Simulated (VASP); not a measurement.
# MoS2 in VASP: a series of runs

The runs below take MoS2 through single point, relaxation of cell and atoms, with PBEsol.

Everything below comes from runs of VASP 6.6.1. Logs are shortened: lines on timing, memory, paths and dates and some standing lists are left out, and cuts for length are marked.

### Step 1. The cell of the first run

The cell holds a slab with vacuum, 3 atoms: a = 3.140 Å, b = 3.140 Å, c = 15.616 Å, α = 90.00°, β = 90.00°, γ = 120.00°.

### Step 2. Single point, PBEsol

Input file INCAR:

```
  ALGO = Normal
  EDIFF = 1E-6
  ENCUT = 520
  GGA = PS
  ISIF = 2
  ISMEAR = 0
  LASPH = True
  LCHARG = False
  LREAL = False
  LWAVE = False
  NBANDS = 20
  NELM = 100
  PREC = Accurate
  SIGMA = 0.02
```

Input file KPOINTS:

```
k-points
0
Gamma
  12 12 2
```

Input file POSCAR:

```
MoS2
1.0
    3.1403006298      0.0000000000      0.0000000000
   -1.5701503149      2.7195801209      0.0000000000
    0.0000000000      0.0000000000     15.6156536443
S Mo
2 1
Direct
    0.3333333333      0.6666666667      0.9001984712
    0.3333333333      0.6666666667      0.0998015288
    0.0000000000      0.0000000000      0.0000000000
```

Potentials or basis: VASP PAW PBE potentials, release 64 (S, Mo_sv).

Launch:

```
$ cat potpaw_PBE.64/S/POTCAR potpaw_PBE.64/Mo_sv/POTCAR > POTCAR
$ mpirun -np 1 vasp_std > vasp.out
```

OUTCAR:

```text
EDIFF = 1E-6
   ENCUT = 520
   GGA = PS
   ISIF = 2
   ISMEAR = 0
   LASPH = True
   LREAL = False
   NELM = 100
   PREC = Accurate

 ion  position               nearest neighbor table
   1  0.333  0.667  0.900-   3 2.39   3 2.39   3 2.39
   2  0.333  0.667  0.100-   3 2.39   3 2.39   3 2.39
   3  0.000  0.000  0.000-   1 2.39   2 2.39   1 2.39   2 2.39   1 2.39   2 2.39

  LATTYP: Found a hexagonal cell.
 ALAT       =     3.1403006298
 C/A-ratio  =     4.9726620108

  Lattice vectors:

 A1 = (   3.1403006298,   0.0000000000,   0.0000000000)
 A2 = (  -1.5701503149,   2.7195801209,   0.0000000000)
 A3 = (   0.0000000000,   0.0000000000,  15.6156536443)

Analysis of symmetry for initial positions (statically):
=====================================================================
 Subroutine PRICEL returns:
 Original cell was already a primitive cell.

 Routine SETGRP: Setting up the symmetry group for a
 hexagonal supercell.

 Subroutine GETGRP returns: Found 12 space group operations
 (whereof 12 operations were pure point group operations)
 out of a pool of 24 trial point group operations.

The static configuration has the point symmetry D_3h.

Analysis of symmetry for dynamics (positions and initial velocities):
=====================================================================
 Subroutine PRICEL returns:
 Original cell was already a primitive cell.

 Routine SETGRP: Setting up the symmetry group for a
 hexagonal supercell.

 Subroutine GETGRP returns: Found 12 space group operations
 (whereof 12 operations were pure point group operations)
 out of a pool of 24 trial point group operations.

The dynamic configuration has the point symmetry D_3h.

 Subroutine INISYM returns: Found 12 space group operations
 (whereof 12 operations are pure point group operations),
 and found     1 'primitive' translations

----------------------------------------------------------------------------------------

                                     Primitive cell

  volume of cell :     133.3624

  direct lattice vectors                    reciprocal lattice vectors
     3.140300630  0.000000000  0.000000000     0.318440849  0.183851910  0.000000000
    -1.570150315  2.719580121  0.000000000     0.000000000  0.367703820  0.000000000
     0.000000000  0.000000000 15.615653644     0.000000000  0.000000000  0.064038306

  length of vectors
     3.140300630  3.140300630 15.615653644     0.367703820  0.367703820  0.064038306

  position of ions in fractional coordinates (direct lattice)
     0.333333333  0.666666667  0.900198471
     0.333333333  0.666666667  0.099801529
     0.000000000  0.000000000  0.000000000

  ion indices of the primitive-cell ions
   primitive index   ion index
                 1           1
                 2           2
                 3           3

----------------------------------------------------------------------------------------

 KPOINTS: k-points

Automatic generation of k-mesh.
 Grid dimensions read from file:
 generate k-points for:   12   12    2

 Generating k-lattice:

  Cartesian coordinates                     Fractional coordinates (reciprocal lattice)
     0.026536737  0.015320993  0.000000000     0.083333333 -0.000000000  0.000000000
     0.000000000  0.030641985  0.000000000     0.000000000  0.083333333  0.000000000
     0.000000000  0.000000000  0.032019153     0.000000000  0.000000000  0.500000000

  Length of vectors
     0.030641985  0.030641985  0.032019153

  Shift w.r.t. Gamma in fractional coordinates (k-lattice)
     0.000000000  0.000000000  0.000000000

 Subroutine IBZKPT returns following result:
 ===========================================

 Found     38 irreducible k-points:

 Following reciprocal coordinates:
            Coordinates               Weight
  0.000000  0.000000  0.000000      1.000000
  0.083333  0.000000  0.000000      6.000000
  0.166667  0.000000  0.000000      6.000000
  0.250000  0.000000  0.000000      6.000000
  0.333333  0.000000  0.000000      6.000000
  0.416667  0.000000  0.000000      6.000000
[... 16 lines left out ...]
  0.250000  0.000000  0.500000      6.000000
  0.333333  0.000000  0.500000      6.000000
 [... further k-points ...]
   k-points           NKPTS =     38   k-points in BZ     NKDIM =     38   number of bands    NBANDS=     20
   number of dos      NEDOS =    301   number of ions     NIONS =      3
   total plane-waves  NPLWV =  69120
   dimension x,y,z NGX =    24 NGY =   24 NGZ =  120
   dimension x,y,z NGXF=    48 NGYF=   48 NGZF=  240
   ions per type =               2   1
   NGX,Y,Z   is equivalent  to a cutoff of  12.71, 12.71, 12.78 a.u.
   NGXF,Y,Z  is equivalent  to a cutoff of  25.41, 25.41, 25.55 a.u.
 SYSTEM =  unknown system
   PREC   = accura    normal or accurate (medium, high low for compatibility)
   ISTART =      0    job   : 0-new  1-cont  2-samecut
   ICHARG =      2    charge: 1-file 2-atom 10-const
   ISPIN  =      1    spin polarized calculation?
   LNONCOLLINEAR =      F non collinear calculations
   LSORBIT =      F    spin-orbit coupling
   LASPH  =      T    aspherical Exc in radial PAW
   ENCUT  =  520.0 eV  38.22 Ry    6.18 a.u.   5.84  5.84 29.03*2*pi/ulx,y,z
   NELM   =    100;   NELMIN=  2; NELMDL= -5     # of ELM steps
   EDIFF  = 0.1E-05   stopping-criterion for ELM
   LREAL  =      F    real-space projection
   EDIFFG = 0.1E-04   stopping-criterion for IOM
   NSW    =      0    number of steps for IOM
   IBRION =     -1    ionic relax: 0-MD 1-quasi-New 2-CG
   NFREE  =      0    steps in history (QN), initial steepest desc. (CG)
   ISIF   =      2    stress and relaxation
   ISYM   =      2    0-nonsym 1-usesym 2-fastsym
   POTIM  = 0.5000    time-step for ionic-motion
   TEBEG  =    0.0;   TEEND  =   0.0 temperature during run
   PSTRESS=    0.0 pullay stress
   NELECT =      26.0000    total number of electrons
   NUPDOWN=      -1.0000    fix difference up-down
   EMIN   =  10.00;   EMAX   =-10.00  energy-range for DOS
   EFERMI =   0.00;   METHOD = LEGACY
   ISMEAR =     0;   SIGMA  =   0.02  broadening in eV -4-tet -1-fermi 0-gaus
   EFERMI_NEDOS =   21; number of points for ismear=-14 and -15
   IALGO  =     38    algorithm
   IMIX   =      4    mixing-type and parameters
     AMIX     =   0.40;   BMIX     =  1.00
     AMIX_MAG =   1.60;   BMIX_MAG =  1.00
  volume/ion in A,a.u.               =      44.45       299.99
  Fermi-wavevector in a.u.,A,eV,Ry     =   0.949267  1.793854 12.260306  0.901107
  Thomas-Fermi vector in A             =   2.077533
   LORBIT       =      0    0 simple, 1 ext, 2 COOP (PROOUT), +10 PAW based schemes
   GGA     = PS    functional components
   LHFCALC =     F    Hartree Fock is set to
   AEXX    =    0.0000 exact exchange contribution
   IVDW    =     0    specifies the selected vdW correction
   LEPSILON=     F    determine dielectric tensor
   LRPA    =     F    only Hartree local field effects (RPA)
 non-spin polarized calculation
 Gauss-broadening in eV      SIGMA  =   0.02
  energy-cutoff  :      520.00
  volume of cell :      133.36
 maximum number of plane-waves:      3634
 NGX is ok and might be reduce to    24
   NGX = 11   NGY = 11   NGZ = 59

 number of electron      26.0000002 magnetization

 Free energy of the ion-electron system (eV)
  ---------------------------------------------------
  ext. energy  EPLUGINS =         0.00000000
  ---------------------------------------------------
  free energy    TOTEN  =       -23.42516072 eV

  energy without entropy =      -23.42516072  energy(sigma->0) =      -23.42516072

 E-fermi :  -0.7487     XC(G=0):  -4.9558

 val. band max:       -0.8483423180   @ k =   0.3333   0.3333   0.5000
 cond. band min:       0.9640885133   @ k =   0.3333   0.3333   0.0000
 fundamental gap:      1.8124308313
 Fermi energy:        -0.7487117484

 k-point     1 :       0.0000    0.0000    0.0000
  band No.  band energies     occupation
      1     -61.5463      2.00000
      2     -35.7587      2.00000
      3     -35.4941      2.00000
      4     -35.4941      2.00000
      5     -15.0704      2.00000
      6     -13.7096      2.00000
[... 12 lines left out ...]
     19       5.0239      0.00000
     20       5.5159      0.00000

 k-point     2 :       0.0833    0.0000    0.0000
  band No.  band energies     occupation
      1     -61.5432      2.00000
      2     -35.7528      2.00000
      3     -35.5240      2.00000
      4     -35.5009      2.00000
      5     -14.9605      2.00000
      6     -13.6647      2.00000
[... 12 lines left out ...]
     19       5.1617      0.00000
     20       5.9752      0.00000

 k-point     3 :       0.1667    0.0000    0.0000
  band No.  band energies     occupation
      1     -61.5349      2.00000
      2     -35.7366      2.00000
      3     -35.6051      2.00000
      4     -35.5193      2.00000
      5     -14.6475      2.00000
      6     -13.5369      2.00000
[... 12 lines left out ...]
     19       5.5595      0.00000
     20       6.7145      0.00000

 k-point     4 :       0.2500    0.0000    0.0000
  band No.  band energies     occupation
      1     -61.5235      2.00000
      2     -35.7145      2.00000
      3     -35.7141      2.00000
      4     -35.5443      2.00000
      5     -14.1828      2.00000
      6     -13.3487      2.00000
[... 12 lines left out ...]
     19       6.1607      0.00000
     20       7.1991      0.00000

 k-point     5 :       0.3333    0.0000    0.0000
  band No.  band energies     occupation
      1     -61.5121      2.00000
      2     -35.8214      2.00000
      3     -35.6923      2.00000
      4     -35.5692      2.00000
      5     -13.6579      2.00000
      6     -13.1410      2.00000
[... 12 lines left out ...]
     19       6.7438      0.00000
     20       7.1246      0.00000
[... 353 lines left out ...]
      6     -13.6646      2.00000
[... 12 lines left out ...]
     19       5.0237      0.00000
     20       6.0907      0.00000

 k-point    22 :       0.1667    0.0000    0.5000
  band No.  band energies     occupation
      1     -61.5349      2.00000
      2     -35.7366      2.00000
      3     -35.6051      2.00000
      4     -35.5193      2.00000
      5     -14.6475      2.00000
      6     -13.5369      2.00000
[... 12 lines left out ...]
     19       5.4486      0.00000
     20       6.9864      0.00000

 k-point    23 :       0.2500    0.0000    0.5000
  band No.  band energies     occupation
      1     -61.5235      2.00000
      2     -35.7145      2.00000
      3     -35.7141      2.00000
      4     -35.5443      2.00000
      5     -14.1828      2.00000
      6     -13.3487      2.00000
[... 12 lines left out ...]
     19       6.0014      0.00000
     20       7.4760      0.00000

 k-point    24 :       0.3333    0.0000    0.5000
  band No.  band energies     occupation
      1     -61.5121      2.00000
      2     -35.8214      2.00000
      3     -35.6923      2.00000
      4     -35.5692      2.00000
      5     -13.6579      2.00000
      6     -13.1410      2.00000
[... 12 lines left out ...]
     19       6.6170      0.00000
     20       7.1495      0.00000

 [... further k-points ...]

------------------------ aborting loop because EDIFF is reached ----------------------------------------

  FORCE on cell =-STRESS in cart. coord.  units (eV):
  Direction    XX          YY          ZZ          XY          YZ          ZX
  --------------------------------------------------------------------------------------
  -------------------------------------------------------------------------------------
  Total        0.0052832      0.0052832     -0.0181117     -0.0000000     -0.0000000      0.0000000
  in kB        0.0634713      0.0634713     -0.2175893     -0.0000000     -0.0000000      0.0000000
  external PRESSURE =      -0.0302156 kB  Pullay stress =       0.0000000 kB

 VOLUME and BASIS-vectors are now :
 -----------------------------------------------------------------------------
  energy-cutoff  :      520.00
  volume of cell :      133.36
      direct lattice vectors                 reciprocal lattice vectors
     3.140300630  0.000000000  0.000000000     0.318440849  0.183851910  0.000000000
    -1.570150315  2.719580121  0.000000000     0.000000000  0.367703820  0.000000000
     0.000000000  0.000000000 15.615653644     0.000000000  0.000000000  0.064038306

 POSITION                                       TOTAL-FORCE (eV/Angst)
 -----------------------------------------------------------------------------------
     -0.00000      1.81305     14.05719        -0.000000      0.000000     -0.001744
     -0.00000      1.81305      1.55847         0.000000     -0.000000      0.001744
      0.00000      0.00000      0.00000         0.000000      0.000000      0.000000
 -----------------------------------------------------------------------------------
    total drift:                                0.000000     -0.000000     -0.000000

  FREE ENERGIE OF THE ION-ELECTRON SYSTEM (eV)
  ---------------------------------------------------
  free  energy   TOTEN  =       -23.4251607232 eV

  energy  without entropy=      -23.4251607232  energy(sigma->0) =      -23.42516072
```

Run time: 51 s. Hardware: 1 thread of Intel Xeon 6975P-C (Granite Rapids), shared host; peak memory 0.28 GiB.

What came out:

```
Free energy            : -23.4252 eV
Band gap on the k mesh : 1.81 eV
```

Caveat: the PAW data sets were made with another functional, which shifts forces and pressure a little.

### Step 3. Relaxation of cell and atoms, PBEsol

Input file INCAR:

```
PREC     = Accurate       # precision mode
ENCUT    = 600            # plane-wave cutoff, eV
EDIFF    = 1E-6           # SCF threshold, eV
ISMEAR   = 0              # smearing method
SIGMA    = 0.02           # smearing width, eV
LREAL    = False          # projectors in reciprocal space
LASPH    = True           # aspherical terms in the spheres
NELM     = 60             # most SCF steps
ALGO     = Normal         # electronic algorithm
ISIF     = 3              # what is computed and relaxed
LWAVE    = False          # write WAVECAR
LCHARG   = False          # write CHGCAR
GGA      = PS             # functional
IBRION   = 2              # ionic algorithm
NSW      = 80             # ionic steps
EDIFFG   = -0.01          # ionic threshold
```

Input file KPOINTS:

```
regular mesh
0
Gamma
  12 12 2
```

Input file POSCAR:

```
MoS2
1.0
    3.1414042855      0.0000000000      0.0000000000
   -1.5707021427      2.7205359148      0.0000000000
    0.0000000000      0.0000000000     15.6160099435
S Mo
2 1
Direct
    0.3333333333      0.6666666667      0.9000805269
    0.3333333333      0.6666666667      0.0999194731
    0.0000000000      0.0000000000      0.0000000000
```

Potentials or basis: VASP PAW PBE potentials, release 64 (S, Mo_sv).

Launch:

```
$ cat potpaw_PBE.64/S/POTCAR potpaw_PBE.64/Mo_sv/POTCAR > POTCAR
$ mpirun -np 1 vasp_std > vasp.out
```

Wall time 2.4 min (1 thread of Intel Xeon 6975P-C (Granite Rapids), shared host); peak memory 0.37 GiB.

It converged, with:

```yaml
Free_energy: -23.4261 eV
Relaxed_cell: a = 3.140 Å, b = 3.140 Å, c = 15.603 Å, α = 90.00°, β = 90.00°, γ = 120.00°
Space_group_after_relaxing_to_0.1_Å: P-6m2 (No. 187)
Energy_gained_by_relaxing: 0.0 meV/atom
Ionic_steps: 3
Band_gap_on_the_k_mesh: 1.81 eV
```

Forces in eV/Å, atoms in the order of the input:
```
S    0.000  0.000 -0.002
S    0.000  0.000  0.002
Mo   0.000  0.000  0.000
```

Step by step:
| step | energy change (eV) | largest force (eV/Å) | pressure (GPa) | volume (Å³) |
| --- | --- | --- | --- | --- |
| 1 | 0.0000 | 0.0428 | -0.12 | 133.46 |
| 2 | 0.0004 | 0.0984 | 0.27 | 132.81 |
| 3 | -0.0001 | 0.0024 | 0.01 | 133.25 |

Final structure:
```xyz
3
Lattice="3.1402 0.0000 0.0000 -1.5701 2.7195 0.0000 0.0000 0.0000 15.6035" Properties=species:S:1:pos:R:3 pbc="T T T"
S     0.0000    1.8130   14.0450
S     0.0000    1.8130    1.5584
Mo    0.0000    0.0000   15.6035
```

Levels at points of the mesh, in eV from the valence-band top:
| k point | band 10 | band 11 | band 12 | band 13 | band 14 | band 15 | band 16 | band 17 |
| --- | --- | --- | --- | --- | --- | --- | --- | --- |
| (0.00, 0.00, 0.00) | -1.86 | -1.46 | -1.46 | -0.08 | 2.90 | 2.90 | 3.17 | 3.17 |
| (0.50, 0.00, 0.00) | -3.20 | -1.93 | -0.88 | -0.66 | 2.41 | 2.92 | 3.97 | 4.49 |
| (0.00, 0.00, 0.50) | -1.86 | -1.46 | -1.46 | -0.08 | 2.90 | 2.90 | 3.17 | 3.17 |
| (0.50, 0.00, 0.50) | -3.20 | -1.93 | -0.88 | -0.66 | 2.41 | 2.92 | 3.97 | 4.49 |

Caveat: the PAW data sets were made with another functional, which shifts forces and pressure a little.
